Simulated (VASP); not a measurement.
# LiH20ClO10 in VASP: a series of runs

Runs on LiH20ClO10. Level: PBE. Tasks: single point.

All numbers are computed with VASP 6.6.1; they aren't measurements. Logs are shortened: lines on timing, memory, paths and dates and some standing lists are left out, and cuts for length are marked.

## 1. The cell of the first run

The cell holds a disordered packing, 32 atoms: a = 7.233 Å, b = 7.233 Å, c = 7.233 Å, α = 90.00°, β = 90.00°, γ = 90.00°.

## 2. Single point, PBE

Input file INCAR:

```
  ALGO = Normal
  EDIFF = 1E-6
  ENCUT = 650
  GGA = PE
  GGA_COMPAT = False
  ISIF = 2
  ISMEAR = -1
  LASPH = True
  LCHARG = False
  LREAL = Auto
  LWAVE = False
  NBANDS = 67
  NELM = 120
  PREC = Accurate
  SIGMA = 0.05
```

Input file KPOINTS:

```
k-points
0
Gamma
  1 1 1
```

Input file POSCAR:

```
LiH20ClO10
1.0
    7.2329760000      0.0000000000      0.0000000000
    0.0000000000      7.2329760000      0.0000000000
    0.0000000000      0.0000000000      7.2329760000
O H Li Cl
10 20 1 1
Direct
    0.8893434736      0.2462195367      0.4020613369
    0.5684243941      0.6946241768      0.1100376940
    0.2063051225      0.5168965029      0.7879329338
    0.8268657327      0.7329763019      0.4391968119
   -0.0119452906      0.0932811059      0.7151827961
    0.1868801998      0.8434702396      0.4701660838
    0.4243343266      0.0598232318      1.0789473102
    0.6843794311      0.9852652629      0.8289257423
    0.3016185869      0.4143660922      0.1547081036
    0.7569498364      0.5041908061      0.6988409750
    0.9061000617      0.3507684804      0.3147113996
    0.7671531054      0.2516115082      0.4487502793
    0.5029879817      0.8126115723      0.1624089448
    0.4668755986      0.5875175032      0.1023921550
    0.2784884120      0.4416577630      0.7031407266
    0.0741465200      0.5097348588      0.7241417641
    0.8189436824      0.7087815582      0.3050749788
    0.9591072886      0.7857761453      0.4696960145
    0.0281212049     -0.0255773004      0.6774804728
   -0.0024471255      0.1632384789      0.5903379190
    0.2675523878      0.9581256733      0.4545846689
    0.2223842579      0.7476452293      0.3801478119
    0.3175594665      0.0846539516      0.9912793849
    0.5296575020      0.0871287282      0.9997129812
    0.7978182148      1.0639327436      0.7939608814
    0.6176572409      1.0424063345      0.7178511307
    0.2670823185      0.4447823413      0.0211531187
    0.3717418667      0.2906549116      0.1481962611
    0.6650651129      0.3964896330      0.6860246737
    0.7554013728      0.5644702817      0.5737887144
    0.6175881131      0.6978455341     -0.1627960607
    0.4576262938      0.2424589823      0.5490824247
```

Potentials or basis: VASP PAW PBE potentials, release 64 (O, H, Li_sv, Cl).

Started as:

```console
> cat potpaw_PBE.64/O/POTCAR potpaw_PBE.64/H/POTCAR potpaw_PBE.64/Li_sv/POTCAR potpaw_PBE.64/Cl/POTCAR > POTCAR
> mpirun -np 1 vasp_gam > vasp.out
```

OUTCAR:

```text
EDIFF = 1E-6
   ENCUT = 650
   GGA = PE
   ISIF = 2
   ISMEAR = -1
   LASPH = True
   LREAL = Auto
   NELM = 120
   PREC = Accurate

 ion  position               nearest neighbor table
   1  0.889  0.246  0.402-  12 0.95  11 0.99
   2  0.568  0.695  0.110-  13 1.05  14 1.07  31 2.01
   3  0.206  0.517  0.788-  15 0.97  16 1.06
   4  0.827  0.733  0.439-  17 0.99  18 1.05
   5  0.988  0.093  0.715-  19 0.95  20 1.04
   6  0.187  0.843  0.470-  22 0.99  21 1.02
   7  0.424  0.060  0.079-  24 0.97  23 1.02
   8  0.684  0.985  0.829-  26 1.02  25 1.03  31 2.14
   9  0.302  0.414  0.155-  27 1.02  28 1.03
  10  0.757  0.504  0.699-  30 1.00  29 1.03  31 1.99
  11  0.906  0.351  0.315-   1 0.99
  12  0.767  0.252  0.449-   1 0.95
  13  0.503  0.813  0.162-   2 1.05
  14  0.467  0.588  0.102-   2 1.07
  15  0.278  0.442  0.703-   3 0.97
  16  0.074  0.510  0.724-   3 1.06
[... 12 lines left out ...]
  29  0.665  0.396  0.686-  10 1.03
  30  0.755  0.564  0.574-  10 1.00
  31  0.618  0.698  0.837-  10 1.99   2 2.01   8 2.14
  32  0.458  0.242  0.549-

  LATTYP: Found a simple cubic cell.
 ALAT       =     7.2329760000

  Lattice vectors:

 A1 = (   7.2329760000,   0.0000000000,   0.0000000000)
 A2 = (   0.0000000000,   7.2329760000,   0.0000000000)
 A3 = (   0.0000000000,   0.0000000000,   7.2329760000)

Analysis of symmetry for initial positions (statically):
=====================================================================
 Subroutine PRICEL returns:
 Original cell was already a primitive cell.

 Routine SETGRP: Setting up the symmetry group for a
 simple cubic supercell.

 Subroutine GETGRP returns: Found  1 space group operations
 (whereof  1 operations were pure point group operations)
 out of a pool of 48 trial point group operations.

The static configuration has the point symmetry C_1 .

Analysis of symmetry for dynamics (positions and initial velocities):
=====================================================================
 Subroutine PRICEL returns:
 Original cell was already a primitive cell.

 Routine SETGRP: Setting up the symmetry group for a
 simple cubic supercell.

 Subroutine GETGRP returns: Found  1 space group operations
 (whereof  1 operations were pure point group operations)
 out of a pool of 48 trial point group operations.

The dynamic configuration has the point symmetry C_1 .

[... 134 lines left out ...]
   EDIFF  = 0.1E-05   stopping-criterion for ELM
   LREAL  =      T    real-space projection
   EDIFFG = 0.1E-04   stopping-criterion for IOM
   NSW    =      0    number of steps for IOM
   IBRION =     -1    ionic relax: 0-MD 1-quasi-New 2-CG
   NFREE  =      0    steps in history (QN), initial steepest desc. (CG)
   ISIF   =      2    stress and relaxation
   ISYM   =      2    0-nonsym 1-usesym 2-fastsym
   POTIM  = 0.5000    time-step for ionic-motion
   TEBEG  =    0.0;   TEEND  =   0.0 temperature during run
   PSTRESS=    0.0 pullay stress
   NELECT =      90.0000    total number of electrons
   NUPDOWN=      -1.0000    fix difference up-down
   EMIN   =  10.00;   EMAX   =-10.00  energy-range for DOS
   EFERMI =   0.00;   METHOD = LEGACY
   ISMEAR =    -1;   SIGMA  =   0.05  broadening in eV -4-tet -1-fermi 0-gaus
   EFERMI_NEDOS =   21; number of points for ismear=-14 and -15
   IALGO  =     38    algorithm
   IMIX   =      4    mixing-type and parameters
     AMIX     =   0.40;   BMIX     =  1.00
     AMIX_MAG =   1.60;   BMIX_MAG =  1.00
  volume/ion in A,a.u.               =      11.82        79.80
  Fermi-wavevector in a.u.,A,eV,Ry     =   1.014313  1.916774 13.998093  1.028831
  Thomas-Fermi vector in A             =   2.147533
   LORBIT       =      0    0 simple, 1 ext, 2 COOP (PROOUT), +10 PAW based schemes
   GGA     = PE    functional components
   LHFCALC =     F    Hartree Fock is set to
   AEXX    =    0.0000 exact exchange contribution
   IVDW    =     0    specifies the selected vdW correction
   LEPSILON=     F    determine dielectric tensor
   LRPA    =     F    only Hartree local field effects (RPA)
 non-spin polarized calculation
  energy-cutoff  :      650.00
  volume of cell :      378.40
 maximum number of plane-waves:      7122
   NGX = 31   NGY = 31   NGZ = 31

 number of electron      90.0000004 magnetization

 Free energy of the ion-electron system (eV)
  ---------------------------------------------------
  ext. energy  EPLUGINS =         0.00000000
  ---------------------------------------------------
  free energy    TOTEN  =      -152.02389823 eV

  energy without entropy =     -152.02389823  energy(sigma->0) =     -152.02389823

 E-fermi :  -2.0651     XC(G=0):  -6.4984

 val. band max:       -3.3399412758   @ k =   0.0000   0.0000   0.0000
 cond. band min:       0.7828387049   @ k =   0.0000   0.0000   0.0000
 fundamental gap:      4.1227799807
 Fermi energy:        -2.0650552349

 k-point     1 :       0.0000    0.0000    0.0000
  band No.  band energies     occupation
      1     -46.7307      2.00000
      2     -22.6796      2.00000
      3     -22.5159      2.00000
      4     -22.4557      2.00000
      5     -22.1520      2.00000
      6     -21.9663      2.00000
[... 49 lines left out ...]
     56       5.5906      0.00000
     57       5.8485      0.00000
 [bands above 57 left out]

------------------------ aborting loop because EDIFF is reached ----------------------------------------

  FORCE on cell =-STRESS in cart. coord.  units (eV):
  Direction    XX          YY          ZZ          XY          YZ          ZX
  --------------------------------------------------------------------------------------
  -------------------------------------------------------------------------------------
  Total       -4.2388361     -6.6777081     -4.5268389     -2.3483363      0.1457153     -5.0334590
  in kB      -17.9475899    -28.2739797    -19.1670179     -9.9430539      0.6169707    -21.3120904
  external PRESSURE =     -21.7961958 kB  Pullay stress =       0.0000000 kB

 VOLUME and BASIS-vectors are now :
 -----------------------------------------------------------------------------
  energy-cutoff  :      650.00
  volume of cell :      378.40
      direct lattice vectors                 reciprocal lattice vectors
     7.232976000  0.000000000  0.000000000     0.138255678  0.000000000  0.000000000
     0.000000000  7.232976000  0.000000000     0.000000000  0.138255678  0.000000000
     0.000000000  0.000000000  7.232976000     0.000000000  0.000000000  0.138255678

 POSITION                                       TOTAL-FORCE (eV/Angst)
 -----------------------------------------------------------------------------------
      6.43260      1.78090      2.90810         1.933935      0.541672     -1.466975
      4.11140      5.02420      0.79590        -2.133637      0.008505      0.141012
      1.49220      3.73870      5.69910        -2.913317      0.240398     -0.992369
      5.98070      5.30160      3.17670         1.616275      0.507625     -0.134580
      7.14658      0.67470      5.17290         0.600702      2.163992     -1.073075
      1.35170      6.10080      3.40070         0.799922      0.746571     -0.317824
[... 24 lines left out ...]
      4.46700      5.04750      6.05548         0.479373      0.547853      0.278896
      3.31000      1.75370      3.97150         0.136585     -0.247410      0.228227
 -----------------------------------------------------------------------------------
    total drift:                                0.000829     -0.009426     -0.001560

  FREE ENERGIE OF THE ION-ELECTRON SYSTEM (eV)
  ---------------------------------------------------
  free  energy   TOTEN  =      -152.0238982257 eV

  energy  without entropy=     -152.0238982257  energy(sigma->0) =     -152.02389823
```

OSZICAR:

```text
N       E                     dE             d eps       ncg     rms          rms(c)
DAV:   1     0.840113777936E+03    0.84011E+03   -0.52872E+04   134   0.148E+03
DAV:   2    -0.669927926474E+02   -0.90711E+03   -0.86623E+03   169   0.323E+02
DAV:   3    -0.162749617388E+03   -0.95757E+02   -0.95121E+02   164   0.111E+02
DAV:   4    -0.166674376397E+03   -0.39248E+01   -0.39111E+01   196   0.184E+01
DAV:   5    -0.166908731647E+03   -0.23436E+00   -0.23401E+00   228   0.323E+00    0.231E+01
DAV:   6    -0.152476601196E+03    0.14432E+02   -0.48805E+01   164   0.257E+01    0.905E+00
DAV:   7    -0.152226330894E+03    0.25027E+00   -0.23259E+00   164   0.515E+00    0.580E+00
DAV:   8    -0.152029243359E+03    0.19709E+00   -0.64197E-01   164   0.375E+00    0.102E+00
DAV:   9    -0.152014757031E+03    0.14486E-01   -0.10505E-01   172   0.135E+00    0.392E-01
DAV:  10    -0.152022239437E+03   -0.74824E-02   -0.13645E-02   140   0.466E-01    0.187E-01
DAV:  11    -0.152023670474E+03   -0.14310E-02   -0.10009E-03   148   0.212E-01    0.962E-02
DAV:  12    -0.152023976808E+03   -0.30633E-03   -0.12083E-03   156   0.203E-01    0.356E-02
DAV:  13    -0.152023932378E+03    0.44431E-04   -0.29607E-04   172   0.877E-02    0.196E-02
DAV:  14    -0.152023908384E+03    0.23993E-04   -0.33366E-05   140   0.300E-02    0.125E-02
DAV:  15    -0.152023900398E+03    0.79865E-05   -0.38527E-05   148   0.311E-02    0.945E-03
DAV:  16    -0.152023898180E+03    0.22182E-05   -0.74498E-06   172   0.171E-02    0.385E-03
DAV:  17    -0.152023898226E+03   -0.45969E-07   -0.29838E-06   164   0.788E-03
   1 F= -.15202390E+03 E0= -.15202390E+03  d E =-.239142E-10
```

Wall time 66 s (1 thread of Intel Xeon 8481C, shared host); peak memory 0.46 GiB.

Results:

* Free energy: -152.0239 eV
* Pressure: -2.2 GPa
* Largest force: 3.087 eV/Å
* Band gap on the k mesh: 4.12 eV

Forces on the atoms (eV/Å):
```
O    1.934  0.542 -1.467
O   -2.134  0.009  0.141
O   -2.913  0.240 -0.992
O    1.616  0.508 -0.135
O    0.601  2.164 -1.073
O    0.800  0.747 -0.318
O   -2.184  0.726 -0.468
O   -0.886  1.150 -1.551
O    0.668 -0.119 -1.518
O   -1.401 -0.754  0.381
H   -0.070 -0.811  0.730
H   -1.801  0.135  0.293
H    0.943 -1.872 -1.282
H    1.227  1.420  1.125
H    0.556 -0.567 -0.424
H    2.410  0.159  1.654
H   -0.048  0.373  0.530
H   -1.888 -0.701 -0.968
H    0.522 -1.453 -0.102
H   -0.461 -0.308  1.272
H   -0.765 -1.282 -0.016
H    0.244  0.556  0.345
H    1.043 -0.599  1.032
H    0.930 -0.484 -0.547
H    0.635 -1.055  0.631
H   -0.447 -0.762  0.887
H   -0.211 -0.552  0.940
H   -0.819  1.142  0.247
H    0.834  0.961 -0.062
H    0.450  0.184  0.209
Li   0.479  0.548  0.279
Cl   0.137 -0.247  0.228
```

Caveat: the k points lie up to 0.87 Å⁻¹ apart.

## 3. Single point, PBE

Input file INCAR:

```
SYSTEM = LiH20ClO10
ALGO = Normal ; EDIFF = 1E-6
ENCUT = 650 ; GGA = PE
GGA_COMPAT = .False. ; ISIF = 2
ISMEAR = -1 ; LASPH = .True.
LCHARG = .True. ; LELF = .True.
LREAL = Auto ; LVHAR = .True.
LWAVE = .False. ; NBANDS = 67
NELM = 120 ; PREC = Accurate
SIGMA = 0.05
```

Input file KPOINTS:

```
k-points
0
Gamma
  1 1 1
  0 0 0
```

Input file POSCAR:

```
LiH20ClO10
1.0
    7.2329760000      0.0000000000      0.0000000000
    0.0000000000      7.2329760000      0.0000000000
    0.0000000000      0.0000000000      7.2329760000
O H Li Cl
10 20 1 1
Direct
    0.8678032389      0.2416570994      0.3007337505
    0.4927432360      0.6550692274     -0.0099129321
    0.1474773316      0.5069559197      0.7496499366
    0.8791678557      0.7253307629      0.3082548594
    0.0335546530      0.1205036488      0.7802873948
    0.2090011083      0.7565627205      0.4538933905
    0.4268782310     -0.0019632306      1.0983307562
    0.7193028153      0.9654393987      0.7517099462
    0.2503948582      0.3758342348      0.1524268849
    0.6866468242      0.5823467408      0.5864805856
    0.8889010554      0.2230064084      0.4343578632
    0.9987175403      0.2329469917      0.2611511500
    0.4582760955      0.7621759010      0.0573069785
    0.4202834352      0.5403723170      0.0492604980
    0.2525239957      0.4373165347      0.6804944465
    0.1455002754      0.6108135849      0.6550554018
    0.8622038840      0.8590378290      0.3074668020
    1.0016347351      0.7315107917      0.3822078215
    0.0655055402      0.1685336713      0.6651065896
    0.0012857778      0.2458047697      0.8277920458
    0.2681607128      0.8793061113      0.4224678749
    0.2991023335      0.6747430103      0.4001395829
    0.3846272959      0.0096917230      0.9732508445
    0.5563961501      0.0697638151      1.1025475544
    0.8417005670      1.0189719971      0.7209342323
    0.6248880129      1.0707349229      0.7382300176
    0.2267807884      0.4056006822      0.0173925643
    0.3057109549      0.2513211713      0.1388225262
    0.6159290450      0.4575018637      0.5600737511
    0.7561894302      0.6067212168      0.4789038426
    0.6830383510      0.7141873552     -0.1802024506
    0.4479345708      0.2421409942      0.6206712147
```

Potentials or basis: VASP PAW PBE potentials, release 64 (O, H, Li_sv, Cl).

Started as:

```console
> cat potpaw_PBE.64/O/POTCAR potpaw_PBE.64/H/POTCAR potpaw_PBE.64/Li_sv/POTCAR potpaw_PBE.64/Cl/POTCAR > POTCAR
> mpirun -np 1 vasp_gam > vasp.out
```

It took 2.3 min on 1 thread of Intel Xeon 8481C, shared host; peak memory 0.46 GiB.

The run converged. Its results:

| Property | Result |
| --- | --- |
| Free energy | -151.5590 eV |
| Pressure | -0.6 GPa |
| Largest force | 3.904 eV/Å |
| Band gap on the k mesh | 3.76 eV |

Forces in eV/Å, atoms in the order of the input:
```
O    1.146 -0.718  0.732
O   -0.682 -3.841  0.157
O    1.187  0.102 -2.184
O    1.469  0.692  0.836
O   -0.634  0.749  1.916
O    1.027  1.907 -0.162
O    2.795  1.974  1.269
O   -1.137  0.432  0.102
O    0.124 -0.146 -1.871
O   -2.282 -2.528  1.602
H   -0.771  0.247 -0.452
H   -0.536  0.482 -0.428
H   -0.454  1.290  1.044
H    1.604  2.404 -0.980
H   -0.865  0.081  1.343
H   -0.399 -0.482  1.447
H   -0.721  0.079 -0.341
H   -1.005 -0.645 -1.161
H    1.549  0.320 -2.566
H   -0.044 -0.651  0.527
H   -0.736 -0.959  0.630
H    0.342 -0.867 -0.275
H   -0.212  0.251 -1.065
H   -2.739 -1.656 -0.183
H   -0.225  0.007  0.680
H    0.876 -1.022 -0.290
H   -0.423  0.004  1.106
H    0.092  0.146  0.424
H    0.958  1.790  0.759
H    1.137  0.831 -1.913
Li  -0.159 -0.182 -0.476
Cl  -0.283 -0.091 -0.228
```

Stress tensor (GPa, compression positive):
```
-0.51 -1.54 -0.84
-1.54 -1.56  0.57
-0.84  0.57  0.14
```

Levels at points of the mesh, in eV from the valence-band top:
```
           k point  band 41  band 42  band 43  band 44  band 45  band 46  band 47  band 48  band 49  band 50
(0.00, 0.00, 0.00)    -0.48    -0.43    -0.26    -0.06     0.00     3.76     6.08     6.34     6.88     7.11
```

Caveat: the k points lie up to 0.87 Å⁻¹ apart; the atoms stand as in a frame of molecular dynamics.

## 4. Single point, PBE

Input file INCAR:

```
SYSTEM = LiH20ClO10
PREC = Accurate
ENCUT = 650
EDIFF = 1E-6
ISMEAR = -1
SIGMA = 0.05
LREAL = Auto
LASPH = .True.
NELM = 120
ALGO = Normal
ISIF = 2
LWAVE = .False.
LCHARG = .False.
GGA = PE
NBANDS = 67
GGA_COMPAT = .False.
```

Input file KPOINTS:

```
regular mesh
0
Gamma
  1 1 1
  0 0 0
```

Input file POSCAR:

```
LiH20ClO10
1.0
    7.2329760000      0.0000000000      0.0000000000
    0.0000000000      7.2329760000      0.0000000000
    0.0000000000      0.0000000000      7.2329760000
O H Li Cl
10 20 1 1
Direct
    0.8487239554      0.2220386187      0.3155824103
    0.5338189979      0.6324782496      0.0654225868
    0.1792346608      0.5153342137      0.7932143007
    0.8188469034      0.7373451813      0.3077709645
    0.0408130761      0.1050190129      0.7279714463
    0.2233796988      0.7814072658      0.3986187705
    0.4141587087      0.0394719960      1.0605040028
    0.6583873637      1.0032661521      0.8146577564
    0.3056694782      0.3855121322      0.1541827320
    0.7732916575      0.5620508073      0.6708856769
    0.7282064810      0.2820415829      0.3370535171
    0.8146162797      0.1180565233      0.3937245195
    0.4492203486      0.7258423089      0.1119870991
    0.4729450229      0.5184173154      0.1219553335
    0.2173655768      0.4314683195      0.6927715507
    0.0487766032      0.4989647415      0.8035281743
    0.7293678287      0.7381332387      0.2064986805
    0.9343318711      0.8011225255      0.2611373244
    0.1677317884      0.1085307071      0.7333357666
    0.0391540080      0.2015076505      0.6265332555
    0.2824978266      0.8550422399      0.4835492334
    0.2378412427      0.6503132321      0.4212650505
    0.3008443551     -0.0301120866      1.0466231327
    0.4988541369      0.0332919672      0.9457794413
    0.7823474044      1.0650940913      0.8357555728
    0.6246253271      1.0774403233      0.6914995985
    0.2580818739      0.3858162947      0.0316328991
    0.3569485092      0.2595335585      0.1536020581
    0.7288701082      0.4317863076      0.6232842470
    0.8009842698      0.6520414280      0.5610691920
    0.6228694800      0.7035693192     -0.1709116690
    0.4363210938      0.2317026906      0.5510871320
```

Started as:

```console
> cat potpaw_PBE.64/O/POTCAR potpaw_PBE.64/H/POTCAR potpaw_PBE.64/Li_sv/POTCAR potpaw_PBE.64/Cl/POTCAR > POTCAR
> mpirun -np 1 vasp_gam > vasp.out
```

Wall time 60 s (1 thread of Intel Xeon 8481C, shared host); peak memory 0.48 GiB.

Results (log left out):

```
Free energy            : -151.6634 eV
Pressure               : -0.2 GPa
Largest force          : 3.917 eV/Å
Band gap on the k mesh : 4.01 eV
```

Forces on the atoms (eV/Å):
```
O   -0.950  0.147  0.746
O    0.426  0.373  0.042
O    1.171 -0.096 -0.145
O    1.572  0.991 -0.128
O   -3.137  1.490 -1.651
O   -1.773 -1.521 -2.907
O    0.388  0.003 -0.129
O    1.498  1.265 -2.128
O    0.634 -0.179  1.201
O   -0.344 -0.692 -1.628
H    0.233  0.540 -0.611
H    0.616 -0.855 -0.125
H   -0.085  0.576  0.139
H   -0.263 -0.249 -0.442
H    0.258  0.146  0.274
H   -1.192  0.062 -0.082
H   -0.216 -0.296 -0.005
H   -1.227 -0.839  0.803
H    3.779 -0.549  0.872
H   -0.895 -1.032  0.644
H    1.524  1.519  2.184
H    0.198  0.029  0.355
H   -0.129 -0.007 -0.228
H   -0.694  0.004  0.917
H   -0.698 -0.934  0.247
H   -0.613 -0.949  1.470
H   -0.891  0.696 -1.553
H    0.150 -0.537  0.450
H    0.550  2.695  0.370
H   -0.349 -1.918  0.751
Li   0.021  0.103  0.180
Cl   0.438  0.011  0.119
```

Stress tensor (GPa, compression positive):
```
 1.16 -1.26  1.73
-1.26 -1.40  1.13
 1.73  1.13 -0.33
```

Levels at points of the mesh, in eV from the valence-band top:
| k point | band 42 | band 43 | band 44 | band 45 | band 46 | band 47 | band 48 | band 49 |
| --- | --- | --- | --- | --- | --- | --- | --- | --- |
| (0.00, 0.00, 0.00) | -0.48 | -0.34 | -0.23 | 0.00 | 4.01 | 6.36 | 6.76 | 7.12 |

Caveat: the k points lie up to 0.87 Å⁻¹ apart; the atoms stand as in a frame of molecular dynamics.

## 5. Summary

```tsv
cell	gap on the mesh (eV)	pressure (GPa)	largest force (eV/Å)
as given, atomic positions A	4.12	-2.2	3.09
as given, atomic positions B	3.76	-0.6	3.90
as given, atomic positions C	4.01	-0.2	3.92
```

Alike in all rows: task single point; level PBE; potentials or basis VASP PAW PBE potentials, release 64 (O, H, Li_sv, Cl); no spin polarisation; k mesh 1 × 1 × 1; cutoff (eV) 650; smearing fermi-dirac 0.05 eV.

Caveats: all runs use coarse meshes; the atoms stand as in a frame of molecular dynamics (at least some runs).

Absolute energies hang on the potentials; compare differences alone.
